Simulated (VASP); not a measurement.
# BAs (P1) in VASP: settings compared

Aim: see how the results for BAs move with the level of theory and the settings. Levels: PBEsol, r2SCAN. Tasks: single point.

Everything below comes from runs of VASP 6.6.1. Logs are shortened: lines on timing, memory, paths and dates and some standing lists are left out, and cuts for length are marked.

### 1 The cell of the first run

The typed cell holds 16 atoms: a = 6.765 Å, b = 6.765 Å, c = 6.765 Å, α = 60.00°, β = 60.00°, γ = 60.00°.

### 2 Single point, PBEsol

INCAR reads:

```
ALGO = Normal
EDIFF = 1E-6
ENCUT = 520
GGA = PS
ISIF = 2
ISMEAR = -1
LASPH = True
LCHARG = False
LREAL = Auto
LWAVE = False
NBANDS = 46
NELM = 100
PREC = Accurate
SIGMA = 0.112
```

KPOINTS reads:

```
k-points
0
Gamma
  2 2 2
```

POSCAR reads:

```
BAs
1.0
    0.0000000000      4.7837352089      4.7837352089
    4.7837352089      0.0000000000      4.7837352089
    4.7837352089      4.7837352089      0.0000000000
B As
8 8
Direct
   -0.0043444085     -0.0122271609      0.0139766306
   -0.0097815824     -0.0070770012      0.5030419526
    0.0007001851      0.4936965356      0.0068886547
    0.0025984925      0.5073987991      0.4987835647
    0.5135025023     -0.0063962570     -0.0062068653
    0.5010430961     -0.0112804112      0.4983322437
    0.5049698394      0.5108514358     -0.0065388235
    0.4899824923      0.4945577873      0.5137726886
    0.1294951482      0.1292712646      0.1123650195
    0.1351011232      0.1134523497      0.6312048782
    0.1520829369      0.6248216863      0.1143086889
    0.1170839262      0.6187893708      0.6325077304
    0.6163661598      0.1274402686      0.1206990928
    0.6007670522      0.1345510301      0.6263575154
    0.6295584660      0.6094844034      0.1435955315
    0.6175868586      0.6197855589      0.6262926080
```

Potentials or basis: VASP PAW PBE potentials, release 64 (B, As).

On the command line:

```console
$ cat potpaw_PBE.64/B/POTCAR potpaw_PBE.64/As/POTCAR > POTCAR
$ mpirun -np 1 vasp_std > vasp.out
```

OUTCAR:

```text
EDIFF = 1E-6
   ENCUT = 520
   GGA = PS
   ISIF = 2
   ISMEAR = -1
   LASPH = True
   LREAL = Auto
   NELM = 100
   PREC = Accurate

 ion  position               nearest neighbor table
   1  0.996  0.988  0.014-  11 2.02   9 2.07  13 2.10  10 2.12
   2  0.990  0.993  0.503-  12 2.07  14 2.15   9 2.16  10 2.18
   3  0.001  0.494  0.007-   9 2.02  15 2.05  12 2.07  11 2.16
   4  0.003  0.507  0.499-  12 1.99  11 2.13  16 2.13  10 2.18
   5  0.514  0.994  0.994-  13 2.01  14 2.04   9 2.12  15 2.13
   6  0.501  0.989  0.498-  10 2.02  16 2.04  14 2.07  13 2.09
[... 8 lines left out ...]
  15  0.630  0.609  0.144-   8 2.05   3 2.05   7 2.07   5 2.13
  16  0.618  0.620  0.626-   8 2.02   7 2.03   6 2.04   4 2.13

  LATTYP: Found a face centered cubic cell.
 ALAT       =     9.5674704178

  Lattice vectors:

 A1 = (   0.0000000000,   4.7837352089,   4.7837352089)
 A2 = (   4.7837352089,   0.0000000000,   4.7837352089)
 A3 = (   4.7837352089,   4.7837352089,   0.0000000000)

Analysis of symmetry for initial positions (statically):
=====================================================================
 Subroutine PRICEL returns:
 Original cell was already a primitive cell.

 Routine SETGRP: Setting up the symmetry group for a
 face centered cubic supercell.

 Subroutine GETGRP returns: Found  1 space group operations
 (whereof  1 operations were pure point group operations)
 out of a pool of 48 trial point group operations.

The static configuration has the point symmetry C_1 .

Analysis of symmetry for dynamics (positions and initial velocities):
=====================================================================
 Subroutine PRICEL returns:
 Original cell was already a primitive cell.

 Routine SETGRP: Setting up the symmetry group for a
 face centered cubic supercell.

 Subroutine GETGRP returns: Found  1 space group operations
 (whereof  1 operations were pure point group operations)
 out of a pool of 48 trial point group operations.

The dynamic configuration has the point symmetry C_1 .

 Subroutine INISYM returns: Found  1 space group operations
 (whereof  1 operations are pure point group operations),
 and found     1 'primitive' translations

----------------------------------------------------------------------------------------

                                     Primitive cell

  volume of cell :     218.9432

  direct lattice vectors                    reciprocal lattice vectors
     0.000000000  4.783735209  4.783735209    -0.104520835  0.104520835  0.104520835
     4.783735209  0.000000000  4.783735209     0.104520835 -0.104520835  0.104520835
     4.783735209  4.783735209  0.000000000     0.104520835  0.104520835 -0.104520835

  length of vectors
     6.765223211  6.765223211  6.765223211     0.181035397  0.181035397  0.181035397

  position of ions in fractional coordinates (direct lattice)
     0.995655591  0.987772839  0.013976631
     0.990218418  0.992922999  0.503041953
     0.000700185  0.493696536  0.006888655
     0.002598492  0.507398799  0.498783565
     0.513502502  0.993603743  0.993793135
     0.501043096  0.988719589  0.498332244
[... 8 lines left out ...]
     0.629558466  0.609484403  0.143595531
     0.617586859  0.619785559  0.626292608

  ion indices of the primitive-cell ions
   primitive index   ion index
                 1           1
                 2           2
                 3           3
                 4           4
                 5           5
                 6           6
[... 8 lines left out ...]
                15          15
                16          16

----------------------------------------------------------------------------------------

 KPOINTS: k-points

Automatic generation of k-mesh.
 Grid dimensions read from file:
 generate k-points for:    2    2    2

 Generating k-lattice:

  Cartesian coordinates                     Fractional coordinates (reciprocal lattice)
    -0.052260418  0.052260418  0.052260418     0.500000000  0.000000000  0.000000000
     0.052260418 -0.052260418  0.052260418     0.000000000  0.500000000  0.000000000
     0.052260418  0.052260418 -0.052260418     0.000000000  0.000000000  0.500000000

  Length of vectors
     0.090517699  0.090517699  0.090517699

  Shift w.r.t. Gamma in fractional coordinates (k-lattice)
     0.000000000  0.000000000  0.000000000

 Subroutine IBZKPT returns following result:
 ===========================================

 Found      8 irreducible k-points:

 Following reciprocal coordinates:
            Coordinates               Weight
  0.000000  0.000000  0.000000      1.000000
  0.500000  0.000000  0.000000      1.000000
  0.000000  0.500000  0.000000      1.000000
  0.000000  0.000000  0.500000      1.000000
  0.500000  0.500000  0.500000      1.000000
  0.500000  0.500000  0.000000      1.000000
  0.000000  0.500000  0.500000      1.000000
  0.500000  0.000000  0.500000      1.000000
   k-points           NKPTS =      8   k-points in BZ     NKDIM =      8   number of bands    NBANDS=     46
   number of dos      NEDOS =    301   number of ions     NIONS =     16
   total plane-waves  NPLWV = 125000
   dimension x,y,z NGX =    50 NGY =   50 NGZ =   50
   dimension x,y,z NGXF=   100 NGYF=  100 NGZF=  100
   ions per type =               8   8
   NGX,Y,Z   is equivalent  to a cutoff of  12.29, 12.29, 12.29 a.u.
   NGXF,Y,Z  is equivalent  to a cutoff of  24.57, 24.57, 24.57 a.u.
 SYSTEM =  unknown system
   PREC   = accura    normal or accurate (medium, high low for compatibility)
   ISTART =      0    job   : 0-new  1-cont  2-samecut
   ICHARG =      2    charge: 1-file 2-atom 10-const
   ISPIN  =      1    spin polarized calculation?
   LNONCOLLINEAR =      F non collinear calculations
   LSORBIT =      F    spin-orbit coupling
   LASPH  =      T    aspherical Exc in radial PAW
   ENCUT  =  520.0 eV  38.22 Ry    6.18 a.u.  12.58 12.58 12.58*2*pi/ulx,y,z
   NELM   =    100;   NELMIN=  2; NELMDL= -5     # of ELM steps
   EDIFF  = 0.1E-05   stopping-criterion for ELM
   LREAL  =      T    real-space projection
   EDIFFG = 0.1E-04   stopping-criterion for IOM
   NSW    =      0    number of steps for IOM
   IBRION =     -1    ionic relax: 0-MD 1-quasi-New 2-CG
   NFREE  =      0    steps in history (QN), initial steepest desc. (CG)
   ISIF   =      2    stress and relaxation
   ISYM   =      2    0-nonsym 1-usesym 2-fastsym
   POTIM  = 0.5000    time-step for ionic-motion
   TEBEG  =    0.0;   TEEND  =   0.0 temperature during run
   PSTRESS=    0.0 pullay stress
   NELECT =      64.0000    total number of electrons
   NUPDOWN=      -1.0000    fix difference up-down
   EMIN   =  10.00;   EMAX   =-10.00  energy-range for DOS
   EFERMI =   0.00;   METHOD = LEGACY
   ISMEAR =    -1;   SIGMA  =   0.11  broadening in eV -4-tet -1-fermi 0-gaus
   EFERMI_NEDOS =   21; number of points for ismear=-14 and -15
   IALGO  =     38    algorithm
   IMIX   =      4    mixing-type and parameters
     AMIX     =   0.40;   BMIX     =  1.00
     AMIX_MAG =   1.60;   BMIX_MAG =  1.00
  volume/ion in A,a.u.               =      13.68        92.34
  Fermi-wavevector in a.u.,A,eV,Ry     =   1.086487  2.053162 16.061039  1.180453
  Thomas-Fermi vector in A             =   2.222624
   LORBIT       =      0    0 simple, 1 ext, 2 COOP (PROOUT), +10 PAW based schemes
   GGA     = PS    functional components
   LHFCALC =     F    Hartree Fock is set to
   AEXX    =    0.0000 exact exchange contribution
   IVDW    =     0    specifies the selected vdW correction
   LEPSILON=     F    determine dielectric tensor
   LRPA    =     F    only Hartree local field effects (RPA)
 non-spin polarized calculation
  energy-cutoff  :      520.00
  volume of cell :      218.94
 maximum number of plane-waves:      5961
   NGX = 25   NGY = 25   NGZ = 25

 number of electron      63.9999999 magnetization

 Free energy of the ion-electron system (eV)
  ---------------------------------------------------
  ext. energy  EPLUGINS =         0.00000000
  ---------------------------------------------------
  free energy    TOTEN  =       -95.15617092 eV

  energy without entropy =      -95.14480001  energy(sigma->0) =      -95.15048546

 E-fermi :   6.6304     XC(G=0): -10.6985

 val. band max:        6.2253654970   @ k =   0.0000   0.0000   0.0000
 cond. band min:       7.0868954118   @ k =   0.0000   0.0000   0.0000
 fundamental gap:      0.8615299148
 Fermi energy:         6.6303835090

 k-point     1 :       0.0000    0.0000    0.0000
  band No.  band energies     occupation
      1      -9.4398      2.00000
      2      -6.6693      2.00000
      3      -6.5869      2.00000
      4      -6.5661      2.00000
      5      -6.4289      2.00000
      6      -5.3342      2.00000
[... 36 lines left out ...]
     43       9.1979      0.00000
     44       9.3384      0.00000

 k-point     2 :       0.5000    0.0000    0.0000
  band No.  band energies     occupation
      1      -8.6604      2.00000
      2      -8.1895      2.00000
      3      -6.4744      2.00000
      4      -6.2968      2.00000
      5      -6.2485      2.00000
      6      -6.0876      2.00000
[... 36 lines left out ...]
     43      10.5824      0.00000
     44      10.8884      0.00000

 k-point     3 :       0.0000    0.5000    0.0000
  band No.  band energies     occupation
      1      -8.5941      2.00000
      2      -8.2813      2.00000
      3      -6.4673      2.00000
      4      -6.3047      2.00000
      5      -6.2230      2.00000
      6      -6.1377      2.00000
[... 224 lines left out ...]
     43      11.6163      0.00000
     44      11.7580      0.00000

 k-point     8 :       0.5000    0.0000    0.5000
  band No.  band energies     occupation
      1      -8.2568      2.00000
      2      -8.0092      2.00000
      3      -7.0097      2.00000
      4      -6.9442      2.00000
      5      -6.8128      2.00000
      6      -6.7137      2.00000
[... 36 lines left out ...]
     43      11.7164      0.00000
     44      11.7857      0.00000
 [bands above 44 left out]

------------------------ aborting loop because EDIFF is reached ----------------------------------------

  FORCE on cell =-STRESS in cart. coord.  units (eV):
  Direction    XX          YY          ZZ          XY          YZ          ZX
  --------------------------------------------------------------------------------------
  -------------------------------------------------------------------------------------
  Total        1.6292987      1.0823109      0.9335915     -0.4041631      0.4109793      0.6596426
  in kB       11.9228448      7.9201104      6.8318150     -2.9575758      3.0074551      4.8271175
  external PRESSURE =       8.8915901 kB  Pullay stress =       0.0000000 kB

 VOLUME and BASIS-vectors are now :
 -----------------------------------------------------------------------------
  energy-cutoff  :      520.00
  volume of cell :      218.94
      direct lattice vectors                 reciprocal lattice vectors
     0.000000000  4.783735209  4.783735209    -0.104520835  0.104520835  0.104520835
     4.783735209  0.000000000  4.783735209     0.104520835 -0.104520835  0.104520835
     4.783735209  4.783735209  0.000000000     0.104520835  0.104520835 -0.104520835

 POSITION                                       TOTAL-FORCE (eV/Angst)
 -----------------------------------------------------------------------------------
      4.79210      4.82981      9.48820        -0.078602     -0.810114      1.290231
      7.15630      7.14336      9.48682         0.517025     -0.132461      1.051195
      2.39467      0.03630      2.36506         0.172285      0.254448      0.807276
      4.81331      2.39848      2.43969        -1.394010     -0.070948     -1.114716
      9.50718      7.21050      7.20960         0.331811     -0.598426     -1.206158
      7.11366      4.78075      7.12663         0.403825     -0.479756      0.287849
[... 8 lines left out ...]
      3.60253      3.69856      5.92725         0.009987     -1.036218      1.032314
      5.96091      5.95039      5.91926        -0.270886      0.942082      1.444129
 -----------------------------------------------------------------------------------
    total drift:                                0.020094      0.003844      0.001399

  FREE ENERGIE OF THE ION-ELECTRON SYSTEM (eV)
  ---------------------------------------------------
  free  energy   TOTEN  =       -95.1561709190 eV

  energy  without entropy=      -95.1448000094  energy(sigma->0) =      -95.15048546
```

Run time: 96 s. Hardware: 1 thread of AMD EPYC 7R13 (Zen 3), shared host; peak memory 0.32 GiB.

Results:

- Free energy: -95.1562 eV
- Pressure: 0.9 GPa
- Largest force: 3.102 eV/Å
- Band gap on the k mesh: 0.86 eV

Forces in eV/Å, atoms in the order of the input:
```
B   -0.079 -0.810  1.290
B    0.517 -0.132  1.051
B    0.172  0.254  0.807
B   -1.394 -0.071 -1.115
B    0.332 -0.598 -1.206
B    0.404 -0.480  0.288
B   -0.921  1.272 -0.122
B    0.135 -0.718 -0.003
As   0.272  1.473 -1.378
As   0.437 -1.793 -0.988
As   1.255 -1.015 -2.650
As   0.993 -0.282  0.577
As   0.067  1.013  0.622
As  -1.929  1.982  0.350
As   0.010 -1.036  1.032
As  -0.271  0.942  1.444
```

Stress tensor (GPa, compression positive):
```
 1.19 -0.30  0.48
-0.30  0.79  0.30
 0.48  0.30  0.68
```

Caveat: the k points lie up to 0.57 Å⁻¹ apart; the PAW data sets were made with another functional, which shifts forces and pressure a little. Expect the measured gap to be larger: semilocal functionals such as PBEsol lack the derivative discontinuity.

### 3 Single point, PBEsol

INCAR reads:

```
SYSTEM = BAs
  PREC = Accurate
  ENCUT = 520
  EDIFF = 1E-7
  ISMEAR = -1
  SIGMA = 0.112
  LREAL = Auto
  LASPH = .True.
  NELM = 100
  ALGO = Normal
  ISIF = 2
  LWAVE = .False.
  LCHARG = .False.
  GGA = PS
  NBANDS = 46
```

KPOINTS reads:

```
Automatic mesh
0
Gamma
  2 2 2
  0 0 0
```

POSCAR reads:

```
BAs
1.0
    0.0000000000      4.7837352089      4.7837352089
    4.7837352089      0.0000000000      4.7837352089
    4.7837352089      4.7837352089      0.0000000000
B As
8 8
Direct
    0.0031667723     -0.0131556195      0.0095772441
   -0.0100642067      0.0179496766      0.4889381201
    0.0148880523      0.4859680560     -0.0100334776
    0.0211380847      0.4846403279      0.4959511546
    0.5067208769     -0.0226027352     -0.0012767220
    0.5079917458     -0.0153470033      0.4916405063
    0.5311878457      0.4853381089     -0.0199452929
    0.4693328334      0.4811083598      0.5307825139
    0.1283035062      0.1258656622      0.1163749613
    0.1277179805      0.1161067609      0.6351793875
    0.1560483529      0.6200161318      0.1149620487
    0.1149131329      0.6120850909      0.6383375891
    0.6169049647      0.1325129783      0.1136973466
    0.5997970989      0.1365735082      0.6280198148
    0.6292491889      0.6090062206      0.1534201765
    0.6145966220      0.6161661069      0.6286640812
```

Potentials or basis: VASP PAW PBE potentials, release 64 (B, As).

On the command line:

```console
$ cat potpaw_PBE.64/B/POTCAR potpaw_PBE.64/As/POTCAR > POTCAR
$ mpirun -np 1 vasp_std > vasp.out
```

Wall time 1.7 min (1 thread of AMD EPYC 7R13 (Zen 3), shared host); peak memory 0.32 GiB.

It converged, with:

```yaml
Free_energy: -94.4642 eV
Pressure: 1.6 GPa
Largest_force: 3.982 eV/Å
Band_gap_on_the_k_mesh: 0.52 eV, direct
```

Forces on the atoms (eV/Å):
```
B    0.198 -0.814  0.279
B    0.171  0.906 -0.850
B    2.446  0.933 -0.164
B    0.280 -1.182 -0.765
B    1.172 -0.379  0.412
B    1.248 -0.655  0.093
B    2.767  0.336 -0.051
B    0.481 -0.401  2.646
As  -0.259  1.046 -0.901
As  -1.029 -0.687 -0.164
As  -0.285 -0.367 -1.664
As   0.912 -2.512  1.179
As  -1.589  1.957 -1.035
As  -3.084  2.335 -0.941
As  -1.734 -0.899  0.163
As  -1.694  0.382  1.763
```

Stress tensor (GPa, compression positive):
```
 1.61 -0.85  0.69
-0.85  1.81 -3.08
 0.69 -3.08  1.36
```

Levels at points of the mesh, in eV from the valence-band top:
| k point | band 30 | band 31 | band 32 | band 33 | band 34 | band 35 |
| --- | --- | --- | --- | --- | --- | --- |
| (0.00, 0.00, 0.00) | -0.75 | -0.35 | 0.00 | 0.52 | 0.66 | 0.81 |
| (0.50, 0.00, 0.00) | -1.52 | -1.37 | -1.15 | 1.41 | 1.50 | 1.76 |
| (0.00, 0.50, 0.00) | -1.45 | -1.31 | -1.12 | 1.44 | 1.71 | 1.76 |
| (0.00, 0.00, 0.50) | -1.51 | -1.27 | -1.02 | 1.48 | 1.65 | 1.75 |
| (0.50, 0.50, 0.50) | -1.73 | -1.47 | -1.05 | 1.15 | 1.54 | 1.82 |
| (0.50, 0.50, 0.00) | -2.32 | -2.20 | -2.06 | 1.07 | 1.18 | 2.76 |
| (0.00, 0.50, 0.50) | -2.37 | -2.24 | -1.83 | 1.04 | 1.16 | 2.62 |
| (0.50, 0.00, 0.50) | -2.28 | -2.12 | -2.01 | 1.00 | 1.16 | 2.72 |

Caveat: the k points lie up to 0.57 Å⁻¹ apart; the PAW data sets were made with another functional, which shifts forces and pressure a little.

(Part 1 of 2 ends here.)
